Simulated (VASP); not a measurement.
Set up this calculation in VASP 6.6.1, as the native input.

| Property | Result |
| --- | --- |
| Task | single point |
| Functional | PBE |
| Potentials or basis | VASP PAW PBE potentials, release 64 (B, Ga_d, As) |
| Cutoff | 500 eV |
| k mesh | 6 × 6 × 6 |
| Occupations | gaussian, width 0.01 eV |
| Spin | no spin polarisation |
| Dipole correction | no |
| Further INCAR settings | ALGO = Normal; EDIFF = 1e-06; NBANDS = 21 |

The structure of GaBAs2 lies in POSCAR:

```
GaBAs2
1.0
    1.8439754714      1.0646197348      6.1306811197
   -1.8439754714      1.0646197348      6.1306811197
    0.0000000000     -2.1292394695      6.1306811197
B Ga As
1 1 2
Direct
    0.9980868044     -0.0019131956     -0.0019131956
    0.4992057360      0.4992057360      0.4992057360
    0.3664198242      0.3664198242      0.3664198242
    0.8862876354      0.8862876354      0.8862876354
```

The input as run:

INCAR

```
SYSTEM = GaBAs2
PREC = Accurate
ENCUT = 500
EDIFF = 1E-6
ISMEAR = 0
SIGMA = 0.01
LREAL = .False.
LASPH = .True.
NELM = 120
ALGO = Normal
ISIF = 2
LWAVE = .False.
LCHARG = .False.
GGA = PE
NBANDS = 21
GGA_COMPAT = .False.
```

KPOINTS

```
Automatic mesh
0
Gamma
  6 6 6
  0 0 0
```

Potentials or basis: VASP PAW PBE potentials, release 64 (B, Ga_d, As).

Run with:

```console
$ cat potpaw_PBE.64/B/POTCAR potpaw_PBE.64/Ga_d/POTCAR potpaw_PBE.64/As/POTCAR > POTCAR
$ mpirun -np 1 vasp_std > vasp.out
```

It gave:

```yaml
Pressure: 3.1 GPa
Largest_force: 0.148 eV/Å
Band_gap_on_the_k_mesh: 0.33 eV
```

Caveat: the cell stands under pressure; semilocal functionals underestimate gaps, and a narrow one can read as zero.

Run time: 96 s on 1 thread of Intel Xeon 8481C (shared host), peak memory 0.34 GiB.
